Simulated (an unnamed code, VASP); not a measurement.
## Two plane-wave programs on Y

File INCAR:

```
SYSTEM = Y
PREC     = Accurate       ! precision mode
ENCUT    = 520            ! plane-wave cutoff, eV
EDIFF    = 1E-8           ! SCF threshold, eV
ISMEAR   = -1             ! smearing method
SIGMA    = 0.05           ! smearing width, eV
LREAL    = .FALSE.        ! projectors in reciprocal space
LASPH    = .TRUE.         ! aspherical terms in the spheres
NELM     = 80             ! most SCF steps
ALGO     = Normal         ! electronic algorithm
ISIF     = 2              ! what is computed and relaxed
LWAVE    = .FALSE.        ! write WAVECAR
LCHARG   = .FALSE.        ! write CHGCAR
GGA      = CA             ! functional
LEFG     = .TRUE.       
NBANDS   = 12             ! bands
```

KPOINTS

```
Automatic mesh
0
G
  13 13 13
  0 0 0
```

The input POSCAR:

```
Y
1.0
    0.0497000000      2.5098500000      2.5098500000
    2.5098500000      0.0497000000      2.5098500000
    2.5098500000      2.5098500000      0.0497000000
Y
1
Direct
    0.0000000000      0.0000000000      0.0000000000
```

Input for the unnamed code:

```yaml
crystal:
  lattice:
    - [0.0497, 2.50985, 2.50985]
    - [2.50985, 0.0497, 2.50985]
    - [2.50985, 2.50985, 0.0497]
  atoms:
    - { symbol: "Y", position: [0.0, 0.0, 0.0] }
kpoints:
  mp_grid: { grid: [13, 13, 13] }
scf:
  occupations: { method: fermi_dirac, width: 0.05 }
hamiltonian:
  xc: lda
  pseudopotentials: { kind: paw }
output:
  forces: true
  stress: true
  eigenvalues: true
  efg: { contact_densities: true }
```

Change from the starting cell: equal xy, yz and zx shear strains of +2 %, PAW files.

Alike in both runs: task electric field gradients; functional LDA; k mesh 13 × 13 × 13; occupations fermi-dirac, width 0.05 eV; no spin polarisation.

|  | VASP | unnamed code |
| --- | --- | --- |
| version | VASP 6.6.1 | unnamed code |
| potentials or method | VASP PAW LDA potentials, release 64 (Y_sv) | PAW with the unnamed code's default frozen-core files, scalar-relativistic |
| plane-wave cutoff (eV) | 520 | 420 |
| valence electrons in the cell | 11 | 11 |

The unnamed code gave:

| Quantity | Value |
| --- | --- |
| pressure (GPa) | -1.7 |
| traceless stress, the component that is largest in VASP (GPa) | -0.68 |
| size of Vzz on the site where it differs most (V/Å²) | 13.9 |

Task: Estimate VASP's values.

Result: Pressure (GPa): -1.8; traceless stress, the component that is largest in VASP (GPa): -0.68; size of Vzz on the site where it differs most (V/Å²): 13.5.

LDA's correlation is that of Perdew and Zunger in VASP and of Perdew and Wang (1992) in the unnamed code.

Time and hardware:

- unnamed code: 3.9 s of wall time on 1 thread of an Arm Neoverse V2, started by `dft run input.yaml --threads 1 --pin off --max-ram 3072MiB --backend cpu --events-out ev --progress --plain --runs-dir out`.

Each run was timed once on a shared host, so it is rough. A time includes anything else that the run computed. The unnamed code was a development build.
